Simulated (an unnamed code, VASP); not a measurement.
# BaTiO3: VASP beside the unnamed code

```
CELL_PARAMETERS angstrom
4.01925 0.00000 0.00000
0.00000 4.01925 0.00000
0.00000 0.00000 4.01925
ATOMIC_POSITIONS crystal
Ba 0.52199 0.47801 0.50000
Ti 0.00000 0.00000 0.00000
O 0.50000 0.00000 0.00000
O 0.00000 0.50000 0.00000
O 0.00000 0.00000 0.50000
```

Change from the starting cell: all Ba atoms moved +0.125 Å, as atom 1 along Cartesian [1 -1 0].

Alike in both runs: task single point; functional PBE; k mesh 8 × 8 × 8; occupations gaussian, width 0.05 eV; no spin polarisation.

```csv
,VASP,unnamed code
version,VASP 6.6.1,unnamed code
potentials or method,"VASP PAW PBE potentials, release 64 (Ba_sv, Ti_sv, O_h)","scalar-relativistic, plane waves, PAW"
plane-wave cutoff (eV),1340,420
valence electrons in the cell,40,40
```

```csv
,VASP,unnamed code,unnamed code less VASP
gap on the k mesh at the Fermi level (eV),1.72,1.78,+0.058
least direct gap on the mesh (eV),1.87,1.89,+0.023
pressure (GPa),2.0,0.4,-1.59
"traceless stress, the component that is largest in VASP (GPa)",-0.47,-0.43,+0.039
rms of the force components (eV/Å),0.242,0.221,-0.0213
```

Atom by atom the forces differ by 0.026 eV/Å (rms over components).

Neither program's run includes spin-orbit coupling.

Run times:

- unnamed code: 24 s of wall time on 1 thread of an Arm Neoverse V2, started by `dft run input.yaml --threads 1 --pin off --max-ram 2560MiB --backend cpu --events-out ev --progress --plain --runs-dir out`.

Each run was timed once on a shared host, so it is rough. A time includes anything else that the run computed. The unnamed code was a development build. These times show the scale of the cost.
